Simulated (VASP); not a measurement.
# CoO (I4/mmm) in VASP: settings compared

The runs below take CoO through single point, with PBE, r2SCAN, PBE+U.

Program: VASP 6.6.1. These are calculated values, not measurements. Logs are shortened: lines on timing, memory, paths and dates and some standing lists are left out, and cuts for length are marked.

### 1 The cell of the first run

It takes space group I4/mmm (No. 139, tetragonal). The conventional cell has a = 3.016 Å, b = 3.016 Å, c = 4.214 Å, α = 90.00°, β = 90.00°, γ = 90.00°. Within 2.8 Å of Co (site symmetry 4/mmm) lie 6 O at 2.11 to 2.13 Å. O (site symmetry 4/mmm) has 6 Co at 2.11 to 2.13 Å within 2.8 Å.

### 2 Single point, PBE

The input, INCAR:

```
PREC     = Accurate       # precision mode
ENCUT    = 520            # plane-wave cutoff, eV
EDIFF    = 1E-7           # SCF threshold, eV
ISMEAR   = -1             # smearing method
SIGMA    = 0.05           # smearing width, eV
LREAL    = False          # projectors in reciprocal space
LASPH    = True           # aspherical terms in the spheres
NELM     = 80             # most SCF steps
ALGO     = Normal         # electronic algorithm
ISIF     = 2              # what is computed and relaxed
LWAVE    = False          # write WAVECAR
LCHARG   = False          # write CHGCAR
GGA      = PE             # functional
NBANDS   = 23             # bands
```

The input, KPOINTS:

```
regular mesh
0
Gamma
  5 10 10
```

The input, POSCAR:

```
CoO
1.0
   -3.0160000000      3.0160000000      4.2144950800
    1.5080000000     -1.5080000000      2.1072475400
    1.5080000000      1.5080000000     -2.1072475400
Co O
2 2
Direct
    0.0000000000      0.0000000000      0.0000000000
    0.5000000000      0.0000000000      0.0000000000
    0.2500000000      0.5000000000      0.0000000000
    0.7500000000      0.5000000000      0.0000000000
```

Potentials or basis: VASP PAW PBE potentials, release 64 (Co, O).

The run is started by

```bash
$ cat potpaw_PBE.64/Co/POTCAR potpaw_PBE.64/O/POTCAR > POTCAR
$ mpirun -np 1 vasp_std > vasp.out
```

OUTCAR:

```text
PREC = Accurate
   ENCUT = 520
   EDIFF = 1E-7
   ISMEAR = -1
   LREAL = False
   LASPH = True
   NELM = 80
   ISIF = 2
   GGA = PE

 ion  position               nearest neighbor table
   1  0.000  0.000  0.000-   3 2.11   4 2.11   4 2.13   3 2.13   3 2.13   4 2.13   2 3.00   2 3.00
                             2 3.00   2 3.00   2 3.02   2 3.02
   2  0.500  0.000  0.000-   4 2.11   3 2.11   4 2.13   3 2.13   4 2.13   3 2.13   1 3.00   1 3.00
                             1 3.00   1 3.00   1 3.02   1 3.02
   3  0.250  0.500  0.000-   2 2.11   1 2.11   2 2.13   1 2.13   2 2.13   1 2.13
   4  0.750  0.500  0.000-   1 2.11   2 2.11   2 2.13   1 2.13   1 2.13   2 2.13

  LATTYP: Found a base centered monoclinic cell.
 ALAT       =     5.1824921398
 B/A-ratio  =     0.5819593969
 C/A-ratio  =     1.0000000000
 COS(beta)  =    -0.3226465208

  Lattice vectors:

 A1 = (   1.5080000000,   1.5080000000,  -2.1072475400)
 A2 = (  -1.5080000000,   1.5080000000,  -2.1072475400)
 A3 = (  -0.0000000000,   3.0160000000,   4.2144950800)

Analysis of symmetry for initial positions (statically):
=====================================================================
 Subroutine PRICEL returns following result:

  LATTYP: Found a body centered tetragonal cell.
 ALAT       =     3.0160000000
 C/A-ratio  =     1.3973790053

  Lattice vectors:

 A1 = (  -1.5080000000,   1.5080000000,   2.1072475400)
 A2 = (   1.5080000000,  -1.5080000000,   2.1072475400)
 A3 = (   1.5080000000,   1.5080000000,  -2.1072475400)

   2 primitive cells build up your supercell.

 Routine SETGRP: Setting up the symmetry group for a
 base centered monoclinic supercell.

 Subroutine GETGRP returns: Found  4 space group operations
 (whereof  4 operations were pure point group operations)
 out of a pool of  4 trial point group operations.

The static configuration has the point symmetry C_2h.

Analysis of symmetry for dynamics (positions and initial velocities):
=====================================================================
 Subroutine PRICEL returns following result:

  LATTYP: Found a body centered tetragonal cell.
 ALAT       =     3.0160000000
 C/A-ratio  =     1.3973790053

  Lattice vectors:

 A1 = (  -1.5080000000,   1.5080000000,   2.1072475400)
 A2 = (   1.5080000000,  -1.5080000000,   2.1072475400)
[... 115 lines left out ...]
   dimension x,y,z NGX =    48 NGY =   24 NGZ =   24
   dimension x,y,z NGXF=    96 NGYF=   48 NGZF=   48
   ions per type =               2   2
   NGX,Y,Z   is equivalent  to a cutoff of  13.31, 13.31, 13.31 a.u.
   NGXF,Y,Z  is equivalent  to a cutoff of  26.62, 26.62, 26.62 a.u.
 SYSTEM =  unknown system
   PREC   = accura    normal or accurate (medium, high low for compatibility)
   ISTART =      0    job   : 0-new  1-cont  2-samecut
   ICHARG =      2    charge: 1-file 2-atom 10-const
   ISPIN  =      1    spin polarized calculation?
   LNONCOLLINEAR =      F non collinear calculations
   LSORBIT =      F    spin-orbit coupling
   LASPH  =      T    aspherical Exc in radial PAW
   ENCUT  =  520.0 eV  38.22 Ry    6.18 a.u.  11.15  5.57  5.57*2*pi/ulx,y,z
   NELM   =     80;   NELMIN=  2; NELMDL= -5     # of ELM steps
   EDIFF  = 0.1E-06   stopping-criterion for ELM
   LREAL  =      F    real-space projection
   EDIFFG = 0.1E-05   stopping-criterion for IOM
   NSW    =      0    number of steps for IOM
   IBRION =     -1    ionic relax: 0-MD 1-quasi-New 2-CG
   NFREE  =      0    steps in history (QN), initial steepest desc. (CG)
   ISIF   =      2    stress and relaxation
   ISYM   =      2    0-nonsym 1-usesym 2-fastsym
   POTIM  = 0.5000    time-step for ionic-motion
   TEBEG  =    0.0;   TEEND  =   0.0 temperature during run
   PSTRESS=    0.0 pullay stress
   NELECT =      30.0000    total number of electrons
   NUPDOWN=      -1.0000    fix difference up-down
   EMIN   =  10.00;   EMAX   =-10.00  energy-range for DOS
   EFERMI =   0.00;   METHOD = LEGACY
   ISMEAR =    -1;   SIGMA  =   0.05  broadening in eV -4-tet -1-fermi 0-gaus
   EFERMI_NEDOS =   21; number of points for ismear=-14 and -15
   IALGO  =     38    algorithm
   IMIX   =      4    mixing-type and parameters
     AMIX     =   0.40;   BMIX     =  1.00
     AMIX_MAG =   1.60;   BMIX_MAG =  1.00
  volume/ion in A,a.u.               =       9.58        64.68
  Fermi-wavevector in a.u.,A,eV,Ry     =   1.508618  2.850874 30.965868  2.275927
  Thomas-Fermi vector in A             =   2.619048
   LORBIT       =      0    0 simple, 1 ext, 2 COOP (PROOUT), +10 PAW based schemes
   GGA     = PE    functional components
[... 5 lines left out ...]
 non-spin polarized calculation
  energy-cutoff  :      520.00
  volume of cell :       38.34
 maximum number of plane-waves:      1050
 NGX is ok and might be reduce to    48
   NGX = 23   NGY = 11   NGZ = 11

 number of electron      30.0000012 magnetization

 Free energy of the ion-electron system (eV)
  ---------------------------------------------------
  ext. energy  EPLUGINS =         0.00000000
  ---------------------------------------------------
  free energy    TOTEN  =       -25.21247681 eV

  energy without entropy =      -25.15468435  energy(sigma->0) =      -25.18358058

 E-fermi :   7.8406     XC(G=0): -12.4658

 val. band max:        7.8383782589   @ k =  -0.2000  -0.4000   0.4000
 cond. band min:       7.8452694651   @ k =   0.2000   0.4000   0.0000
 fundamental gap:      0.0068912062
 Fermi energy:         7.8406253014

 k-point     1 :       0.0000    0.0000    0.0000
  band No.  band energies     occupation
      1     -12.5566      2.00000
      2     -11.3644      2.00000
      3      -0.1520      2.00000
      4       2.4346      2.00000
      5       2.4664      2.00000
      6       4.4595      2.00000
[... 613 lines left out ...]
     22      17.7506      0.00000
     23      20.2977      0.00000

 [... further k-points ...]
[... 5 lines left out ...]
  --------------------------------------------------------------------------------------
  -------------------------------------------------------------------------------------
  Total       -4.4024489     -4.4024991     -4.2273014      0.0000000     -0.0000219      0.0000000
  in kB     -183.9910444   -183.9931425   -176.6711219      0.0000000     -0.0009143      0.0000000
  external PRESSURE =    -181.5517696 kB  Pullay stress =       0.0000000 kB

 VOLUME and BASIS-vectors are now :
 -----------------------------------------------------------------------------
  energy-cutoff  :      520.00
  volume of cell :       38.34
      direct lattice vectors                 reciprocal lattice vectors
    -3.016000000  3.016000000  4.214495080     0.000000000  0.165782493  0.118638174
     1.508000000 -1.508000000  2.107247540     0.331564987  0.000000000  0.237276348
     1.508000000  1.508000000 -2.107247540     0.331564987  0.331564987  0.000000000

 POSITION                                       TOTAL-FORCE (eV/Angst)
 -----------------------------------------------------------------------------------
      0.00000      0.00000      0.00000         0.000000     -0.000000      0.000000
     -1.50800      1.50800      2.10725        -0.000000      0.000000     -0.000000
      0.00000      0.00000      2.10725        -0.000000     -0.000000      0.000000
     -1.50800      1.50800      4.21450         0.000000     -0.000000      0.000000
 -----------------------------------------------------------------------------------
    total drift:                                0.000000      0.000000     -0.000000

  FREE ENERGIE OF THE ION-ELECTRON SYSTEM (eV)
  ---------------------------------------------------
  free  energy   TOTEN  =       -25.2124768065 eV

  energy  without entropy=      -25.1546843532  energy(sigma->0) =      -25.18358058
```

Run time: 3.3 min. Hardware: 1 thread of Intel Xeon 8259CL, shared host; peak memory 0.25 GiB.

What came out:

| Quantity | Value |
| --- | --- |
| Free energy | -25.2125 eV |
| Pressure | -18.2 GPa |
| Band gap on the k mesh | zero (bands 15 and 16 overlap by 0.56 eV) |

Stress tensor (GPa, compression positive):
```
-18.40   0.00   0.00
  0.00 -18.40   0.00
  0.00   0.00 -17.67
```

Caveat: the cell stands under tension; the run has no spin polarisation; semilocal functionals often make such compounds metallic where correlation or magnetic order opens a gap, which also shifts bond lengths. With open d or f shells a metallic result of PBE can be an artefact of self-interaction; +U or a hybrid may open a gap.

### 3 Single point, r2SCAN

POSCAR is that of step 2.

The input, INCAR.step1:

```
SYSTEM = CoO
PREC     = Accurate       ! precision mode
ENCUT    = 520            ! plane-wave cutoff, eV
ISMEAR   = -1             ! smearing method
SIGMA    = 0.05           ! smearing width, eV
LREAL    = .FALSE.        ! projectors in reciprocal space
LASPH    = .TRUE.         ! aspherical terms in the spheres
NELM     = 80             ! most SCF steps
NBANDS   = 23             ! bands
GGA      = PE             ! functional
ALGO     = Normal         ! electronic algorithm
EDIFF    = 1E-4           ! SCF threshold, eV
LWAVE    = .TRUE.         ! write WAVECAR
LCHARG   = .FALSE.        ! write CHGCAR
```

The input, INCAR.step2:

```
SYSTEM = CoO
PREC     = Accurate       ! precision mode
ENCUT    = 520            ! plane-wave cutoff, eV
EDIFF    = 1E-6           ! SCF threshold, eV
ISMEAR   = -1             ! smearing method
SIGMA    = 0.05           ! smearing width, eV
LREAL    = .FALSE.        ! projectors in reciprocal space
LASPH    = .TRUE.         ! aspherical terms in the spheres
NELM     = 80             ! most SCF steps
ALGO     = Normal         ! electronic algorithm
ISIF     = 2              ! what is computed and relaxed
LWAVE    = .FALSE.        ! write WAVECAR
LCHARG   = .FALSE.        ! write CHGCAR
METAGGA  = R2SCAN         ! meta-GGA
LMIXTAU  = .TRUE.       
NBANDS   = 23             ! bands
ISTART   = 1
```

The input, KPOINTS:

```
regular mesh
0
G
  5 10 10
  0 0 0
```

Potentials or basis: VASP PAW PBE potentials, release 64 (Co, O).

The run is started by

```bash
$ cat potpaw_PBE.64/Co/POTCAR potpaw_PBE.64/O/POTCAR > POTCAR
$ cp INCAR.step1 INCAR
$ mpirun -np 1 vasp_std > vasp.out
$ cp INCAR.step2 INCAR
$ mpirun -np 1 vasp_std > vasp.out
```

OUTCAR:

```text
SYSTEM = CoO
   PREC = Accurate
   ENCUT = 520
   EDIFF = 1E-6
   ISMEAR = -1
   LREAL = .FALSE.
   LASPH = .TRUE.
   NELM = 80
   ISIF = 2
   METAGGA = R2SCAN
   ISTART = 1

 ion  position               nearest neighbor table
   1  0.000  0.000  0.000-   3 2.11   4 2.11   4 2.13   3 2.13   3 2.13   4 2.13   2 3.00   2 3.00
                             2 3.00   2 3.00   2 3.02   2 3.02
   2  0.500  0.000  0.000-   4 2.11   3 2.11   4 2.13   3 2.13   4 2.13   3 2.13   1 3.00   1 3.00
                             1 3.00   1 3.00   1 3.02   1 3.02
   3  0.250  0.500  0.000-   2 2.11   1 2.11   2 2.13   1 2.13   2 2.13   1 2.13
   4  0.750  0.500  0.000-   1 2.11   2 2.11   2 2.13   1 2.13   1 2.13   2 2.13

  LATTYP: Found a base centered monoclinic cell.
 ALAT       =     5.1824921398
 B/A-ratio  =     0.5819593969
 C/A-ratio  =     1.0000000000
 COS(beta)  =    -0.3226465208

  Lattice vectors:

 A1 = (   1.5080000000,   1.5080000000,  -2.1072475400)
 A2 = (  -1.5080000000,   1.5080000000,  -2.1072475400)
 A3 = (  -0.0000000000,   3.0160000000,   4.2144950800)

Analysis of symmetry for initial positions (statically):
[... 209 lines left out ...]
  ---------------------------------------------------
  free energy    TOTEN  =       -40.36591596 eV

  energy without entropy =      -40.31991792  energy(sigma->0) =      -40.34291694

 E-fermi :   8.0067     XC(G=0): -13.1547

 val. band max:        8.0031722730   @ k =  -0.4000   0.5000   0.3000
 cond. band min:       8.0170530289   @ k =  -0.4000   0.3000  -0.0000
 fundamental gap:      0.0138807559
 Fermi energy:         8.0066763129

 k-point     1 :       0.0000    0.0000    0.0000
  band No.  band energies     occupation
      1     -13.7731      2.00000
      2     -12.6171      2.00000
      3      -0.4931      2.00000
      4       2.1714      2.00000
      5       2.1978      2.00000
      6       4.1922      2.00000
[... 613 lines left out ...]
     22      18.4651      0.00000
     23      20.5813      0.00000

 [... further k-points ...]
[... 5 lines left out ...]
  --------------------------------------------------------------------------------------
  -------------------------------------------------------------------------------------
  Total       -5.8188424     -5.8188955     -5.6781228      0.0000000      0.0000654      0.0000000
  in kB     -243.1862159   -243.1884315   -237.3051344      0.0000000      0.0027343      0.0000000
  external PRESSURE =    -241.2265939 kB  Pullay stress =       0.0000000 kB

 VOLUME and BASIS-vectors are now :
 -----------------------------------------------------------------------------
  energy-cutoff  :      520.00
  volume of cell :       38.34
      direct lattice vectors                 reciprocal lattice vectors
    -3.016000000  3.016000000  4.214495080     0.000000000  0.165782493  0.118638174
     1.508000000 -1.508000000  2.107247540     0.331564987  0.000000000  0.237276348
     1.508000000  1.508000000 -2.107247540     0.331564987  0.331564987  0.000000000

 POSITION                                       TOTAL-FORCE (eV/Angst)
 -----------------------------------------------------------------------------------
      0.00000      0.00000      0.00000         0.000000      0.000000      0.000000
     -1.50800      1.50800      2.10725        -0.000000      0.000000     -0.000000
      0.00000      0.00000      2.10725         0.000000     -0.000000      0.000000
     -1.50800      1.50800      4.21450         0.000000     -0.000000      0.000000
 -----------------------------------------------------------------------------------
    total drift:                                0.000000      0.000000     -0.000000

  FREE ENERGIE OF THE ION-ELECTRON SYSTEM (eV)
  ---------------------------------------------------
  free  energy   TOTEN  =       -40.3659159643 eV

  energy  without entropy=      -40.3199179186  energy(sigma->0) =      -40.34291694
```

OUTCAR.step1:

```text
SYSTEM = CoO
   PREC = Accurate
   ENCUT = 520
   ISMEAR = -1
   LREAL = .FALSE.
   LASPH = .TRUE.
   NELM = 80
[... 893 lines left out ...]
     -1.50800      1.50800      2.10725        -0.000000      0.000000     -0.000000
      0.00000      0.00000      2.10725         0.000000      0.000000      0.000000
     -1.50800      1.50800      4.21450         0.000000      0.000000      0.000000
 -----------------------------------------------------------------------------------
    total drift:                                0.000000      0.000000     -0.000000

  FREE ENERGIE OF THE ION-ELECTRON SYSTEM (eV)
  ---------------------------------------------------
  free  energy   TOTEN  =       -25.2124680854 eV

  energy  without entropy=      -25.1546706960  energy(sigma->0) =      -25.18356939
```

It took 10 min on 1 thread of Intel Xeon 8259CL, shared host; peak memory 0.25 GiB.

What came out:

| Property | Result |
| --- | --- |
| Free energy | -40.3659 eV |
| Pressure | -24.1 GPa |
| Band gap on the k mesh | zero (bands 15 and 16 overlap by 1.10 eV) |

Caveat: the cell stands under tension; the PAW data sets were made with another functional, which shifts forces and pressure a little; the run has no spin polarisation; semilocal functionals often make such compounds metallic where correlation or magnetic order opens a gap, which also shifts bond lengths. Spin polarisation is off, so any magnetic state and its effect on volume and gap are missing.

(Part 1 of 2 ends here.)

The gap in the log of VASP goes by the Fermi energy; the results here count the filled bands.